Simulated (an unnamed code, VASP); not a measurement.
Cs2Sb3: VASP beside the unnamed code

```xyz
10
Lattice="-5.1717 0.0000 4.8332 5.1717 0.0000 4.8332 0.0000 7.8473 4.8332" Properties=species:S:1:pos:R:3 pbc="T T T"
Cs   -2.2548    0.0000    4.8332
Cs    2.2548    0.0000    4.8332
Cs   -2.5858    3.9237    7.2498
Cs    2.5858    3.9237    7.2498
Sb    0.0000    1.1536    1.9990
Sb    0.0000    6.6938    6.8322
Sb    0.0000    6.6938   12.5005
Sb    0.0000    1.1536    7.6673
Sb    0.0000    2.3244    9.6663
Sb    0.0000    5.5230    4.8332
```

Alike in both runs: task single point; functional PBE; k mesh 5 × 5 × 5; no spin polarisation.

|  | VASP | unnamed code |
| --- | --- | --- |
| version | VASP 6.6.1 | unnamed code |
| potentials or method | VASP PAW PBE potentials, release 64 (Cs_sv, Sb) | PAW plane waves |
| plane-wave cutoff (eV) | 520 | 420 |
| occupations | fermi-dirac, width 0.1 eV | fermi-dirac |
| valence electrons in the cell | 66 | 126 |

The unnamed code gave:

* pressure (GPa): 18.6
* traceless stress, the component that is largest in VASP (GPa): -15.39
* rms of the force components (eV/Å): 3.777

**Question.** What did VASP give for the same quantities?

**Answer.** Pressure (GPa): 19.0; traceless stress, the component that is largest in VASP (GPa): -15.75; rms of the force components (eV/Å): 3.868.

Atom by atom the forces differ by 0.092 eV/Å (rms over components). VASP's potentials hold 66 valence electrons a cell and the unnamed code's 126, so a difference there can come from the potentials and not from the codes.

Neither program's run includes spin-orbit coupling.
